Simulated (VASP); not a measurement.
The system is ZnPt3.

```xyz
4
Lattice="3.8930 0.0000 0.0000 0.0000 3.8930 0.0000 0.0000 0.0000 3.8930" Properties=species:S:1:pos:R:3 pbc="T T T"
Zn    0.0000    0.0000    0.0000
Pt    0.0000    1.9465    1.9465
Pt    1.9465    0.0000    1.9465
Pt    1.9465    1.9465    0.0000
```

```yaml
Program: VASP 6.6.1
Task: relaxation of volume and atoms at fixed shape
Functional: LDA
Potentials_or_basis: VASP PAW LDA potentials, release 64 (Zn, Pt_sv_GW)
Cutoff: 570 eV
k_mesh: 11 × 11 × 11
Occupations: gaussian, width 0.1 eV
Spin: no spin polarisation
```

At the start: pressure -8.8 GPa; volume 14.75 Å³/atom.

How do energy, volume and symmetry change on relaxing?

Over 3 steps the energy falls by 14.5 meV/atom and the volume is 14.25 Å³/atom (-3.4 %); space group Pm-3m (No. 221, to 0.1 Å) before and after.

The path:
| step | energy change (eV) | largest force (eV/Å) | pressure (GPa) | volume (Å³) |
| --- | --- | --- | --- | --- |
| 1 | 0.0000 | 0.0000 | -8.78 | 59.00 |
| 2 | 0.3127 | 0.0000 | 28.20 | 52.36 |
| 3 | -0.0581 | 0.0000 | -0.28 | 57.01 |

Final structure:
```
CELL_PARAMETERS angstrom
3.84876 0.00000 0.00000
0.00000 3.84876 0.00000
0.00000 0.00000 3.84876
ATOMIC_POSITIONS crystal
Zn 0.00000 0.00000 0.00000
Pt 0.00000 0.50000 0.50000
Pt 0.50000 0.00000 0.50000
Pt 0.50000 0.50000 0.00000
```

Timing: the LDA cell relaxation behind this (4 atoms in its input) needed 3.3 min of wall time on one MPI rank of Intel Xeon 6975P-C (Granite Rapids). Launch command: `mpirun -np 1 vasp_std > vasp.out`. The host was shared with other jobs.
